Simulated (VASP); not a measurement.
# CuPd in VASP: single point with r2SCAN

Aim: the single point of CuPd with r2SCAN.

Everything below comes from runs of VASP 6.6.1. Logs are shortened: lines on timing, memory, paths and dates and some standing lists are left out, and cuts for length are marked.

## Step 1: The cell of the first run

The cell holds a slab with vacuum, 4 atoms: a = 2.709 Å, b = 2.709 Å, c = 25.328 Å, α = 90.00°, β = 90.00°, γ = 60.00°.

## Step 2: Single point, r2SCAN

POSCAR reads:

```
CuPd
1.0
    2.7091529685      0.0000000000      0.0000000000
    1.3545764842      2.3461952934      0.0000000000
    0.0000000000      0.0000000000     25.3284326117
Cu Pd
2 2
Direct
    0.0000000000      0.0000000000      0.3750725576
    0.6666666667      0.6666666667      0.5416424808
    0.3333333333      0.3333333333      0.4583575192
    0.0000000000      0.0000000000      0.6249274424
```

INCAR.step1 reads:

```
PREC = Accurate ; ENCUT = 580
ISMEAR = 1 ; SIGMA = 0.1
LREAL = False ; LASPH = True
NELM = 120 ; LDIPOL = True
IDIPOL = 3 ; DIPOL = 0.5 0.5 0.500
NBANDS = 29 ; GGA = PE
ALGO = Normal ; EDIFF = 1E-5
LWAVE = True ; LCHARG = False
GGA_COMPAT = False ; NELMDL = -8
```

INCAR.step2 reads:

```
PREC = Accurate ; ENCUT = 580
EDIFF = 1E-6 ; ISMEAR = 1
SIGMA = 0.1 ; LREAL = False
LASPH = True ; NELM = 120
ALGO = Normal ; ISIF = 2
LWAVE = False ; LCHARG = True
LDIPOL = True ; IDIPOL = 3
DIPOL = 0.5 0.5 0.500 ; METAGGA = R2SCAN
LMIXTAU = True ; LELF = True
LVHAR = True ; LVACPOTAV = True
NBANDS = 29 ; ISTART = 1
GGA_COMPAT = False
```

KPOINTS reads:

```
regular mesh
0
Gamma
  7 7 1
```

Potentials or basis: VASP PAW PBE potentials, release 64 (Cu, Pd).

Command:

```sh
> cat potpaw_PBE.64/Cu/POTCAR potpaw_PBE.64/Pd/POTCAR > POTCAR
> cp INCAR.step1 INCAR
> mpirun -np 1 vasp_std > vasp.out
> cp INCAR.step2 INCAR
> mpirun -np 1 vasp_std > vasp.out
```

OUTCAR:

```text
PREC = Accurate
   ENCUT = 580
   EDIFF = 1E-6
   ISMEAR = 1
   LREAL = False
   LASPH = True
   NELM = 120
   ISIF = 2
   METAGGA = R2SCAN
   ISTART = 1

 ion  position               nearest neighbor table
   1  0.000  0.000  0.375-   3 2.63   3 2.63   3 2.63
   2  0.667  0.667  0.542-   3 2.63   4 2.63   3 2.63   4 2.63   4 2.63   3 2.63
   3  0.333  0.333  0.458-   2 2.63   1 2.63   2 2.63   1 2.63   1 2.63   2 2.63
   4  0.000  0.000  0.625-   2 2.63   2 2.63   2 2.63

  LATTYP: Found a hexagonal cell.
 ALAT       =     2.7091529684
 C/A-ratio  =     9.3492072640

  Lattice vectors:

 A1 = (  -1.3545764842,  -2.3461952934,   0.0000000000)
 A2 = (   2.7091529685,   0.0000000000,   0.0000000000)
 A3 = (   0.0000000000,   0.0000000000,  25.3284326117)

Analysis of symmetry for initial positions (statically):
=====================================================================
 Subroutine PRICEL returns:
 Original cell was already a primitive cell.

 Routine SETGRP: Setting up the symmetry group for a
 hexagonal supercell.

 Subroutine GETGRP returns: Found  6 space group operations
 (whereof  6 operations were pure point group operations)
 out of a pool of 24 trial point group operations.

The static configuration has the point symmetry C_3v.

Analysis of symmetry for dynamics (positions and initial velocities):
=====================================================================
 Subroutine PRICEL returns:
 Original cell was already a primitive cell.

 Routine SETGRP: Setting up the symmetry group for a
 hexagonal supercell.

 Subroutine GETGRP returns: Found  6 space group operations
 (whereof  6 operations were pure point group operations)
 out of a pool of 24 trial point group operations.

The dynamic configuration has the point symmetry C_3v.

 Subroutine INISYM returns: Found  6 space group operations
 (whereof  6 operations are pure point group operations),
 and found     1 'primitive' translations

----------------------------------------------------------------------------------------

                                     Primitive cell

  volume of cell :     160.9926

  direct lattice vectors                    reciprocal lattice vectors
     2.709152969  0.000000000  0.000000000     0.369119061 -0.213110989  0.000000000
[... 76 lines left out ...]
   NSW    =      0    number of steps for IOM
   IBRION =     -1    ionic relax: 0-MD 1-quasi-New 2-CG
   NFREE  =      0    steps in history (QN), initial steepest desc. (CG)
   ISIF   =      2    stress and relaxation
   ISYM   =      2    0-nonsym 1-usesym 2-fastsym
   POTIM  = 0.5000    time-step for ionic-motion
   TEBEG  =    0.0;   TEEND  =   0.0 temperature during run
   PSTRESS=    0.0 pullay stress
   NELECT =      42.0000    total number of electrons
   NUPDOWN=      -1.0000    fix difference up-down
   EMIN   =  10.00;   EMAX   =-10.00  energy-range for DOS
   EFERMI =   0.00;   METHOD = LEGACY
   ISMEAR =     1;   SIGMA  =   0.10  broadening in eV -4-tet -1-fermi 0-gaus
   EFERMI_NEDOS =   21; number of points for ismear=-14 and -15
   IALGO  =     38    algorithm
   IMIX   =      4    mixing-type and parameters
     AMIX     =   0.40;   BMIX     =  1.00
     AMIX_MAG =   1.60;   BMIX_MAG =  1.00
  volume/ion in A,a.u.               =      40.25       271.61
  Fermi-wavevector in a.u.,A,eV,Ry     =   1.046058  1.976764 14.888014  1.094238
  Thomas-Fermi vector in A             =   2.180880
   LORBIT       =      0    0 simple, 1 ext, 2 COOP (PROOUT), +10 PAW based schemes
   METAGGA = R2SCAN    functional components
   LHFCALC =     F    Hartree Fock is set to
   AEXX    =    0.0000 exact exchange contribution
   IVDW    =     0    specifies the selected vdW correction
   LEPSILON=     F    determine dielectric tensor
   LRPA    =     F    only Hartree local field effects (RPA)
 non-spin polarized calculation
 Methfessel and Paxton  Order N= 1 SIGMA  =   0.10
  energy-cutoff  :      580.00
  volume of cell :      160.99
 maximum number of plane-waves:      5141
 NGX is ok and might be reduce to    24

 dipolmoment           0.000000      0.000000     -0.001597 electrons x Angstroem

 number of electron      42.0000009 magnetization

 dipolmoment           0.000000      0.000000      0.014839 electrons x Angstroem

 Free energy of the ion-electron system (eV)
  ---------------------------------------------------
  ext. energy  EPLUGINS =         0.00000000
  ---------------------------------------------------
  free energy    TOTEN  =       -66.60499246 eV

  energy without entropy =      -66.59807723  energy(sigma->0) =      -66.60268738

 E-fermi :  -0.3293     XC(G=0):  -5.2536

 val. band max:       -0.3313415747   @ k =   0.4286   0.0000   0.0000
 cond. band min:      -0.3151121601   @ k =   0.4286   0.0000   0.0000
 fundamental gap:      0.0162294145
 Fermi energy:        -0.3292575853

 k-point     1 :       0.0000    0.0000    0.0000
  band No.  band energies     occupation
      1      -8.1653      2.00000
      2      -6.8904      2.00000
      3      -5.8412      2.00000
      4      -5.5472      2.00000
      5      -3.5551      2.00000
      6      -3.5551      2.00000
[... 245 lines left out ...]
     28       7.6504      0.00000
     29       9.1244      0.00000

------------------------ aborting loop because EDIFF is reached ----------------------------------------

  FORCE on cell =-STRESS in cart. coord.  units (eV):
  Direction    XX          YY          ZZ          XY          YZ          ZX
  --------------------------------------------------------------------------------------
  -------------------------------------------------------------------------------------
  Total       -2.2062983     -2.2062983     -0.3449988      0.0000000      0.0000000     -0.0000000
  in kB      -21.9567880    -21.9567880     -3.4333824      0.0000000      0.0000000     -0.0000000
  external PRESSURE =     -15.7823195 kB  Pullay stress =       0.0000000 kB

 VOLUME and BASIS-vectors are now :
 -----------------------------------------------------------------------------
  energy-cutoff  :      580.00
  volume of cell :      160.99
      direct lattice vectors                 reciprocal lattice vectors
     2.709152969  0.000000000  0.000000000     0.369119061 -0.213110989  0.000000000
     1.354576484  2.346195293  0.000000000     0.000000000  0.426221979  0.000000000
     0.000000000  0.000000000 25.328432612     0.000000000  0.000000000  0.039481322

 POSITION                                       TOTAL-FORCE (eV/Angst)
 -----------------------------------------------------------------------------------
      0.00000      0.00000      9.50000        -0.000000      0.000000      0.097232
      2.70915      1.56413     13.71896         0.000000      0.000000      0.160953
      1.35458      0.78207     11.60948        -0.000000     -0.000000     -0.149330
      0.00000      0.00000     15.82843         0.000000      0.000000     -0.108855
 -----------------------------------------------------------------------------------
    total drift:                               -0.000000     -0.000000     -0.003607

  FREE ENERGIE OF THE ION-ELECTRON SYSTEM (eV)
  ---------------------------------------------------
  free  energy   TOTEN  =       -66.6049924564 eV

  energy  without entropy=      -66.5980772323  energy(sigma->0) =      -66.60268738

 vacuum level on the upper side and lower side of the slab         4.728         4.305
```

Wall time 11 min (1 thread of Intel Xeon 8481C, shared host); peak memory 0.38 GiB.

What came out:

```yaml
Free_energy: -66.6050 eV
Largest_force: 0.161 eV/Å
Band_gap_on_the_k_mesh: zero (bands 21 and 22 overlap by 3.40 eV)
```

Forces on the atoms (eV/Å):
```
Cu   0.000  0.000  0.097
Cu   0.000  0.000  0.161
Pd   0.000  0.000 -0.149
Pd   0.000  0.000 -0.109
```

Caveat: the k points lie up to 0.38 Å⁻¹ apart, too coarse for converged energies and pressures of a metal; the PAW data sets were made with another functional, which shifts forces and pressure a little.
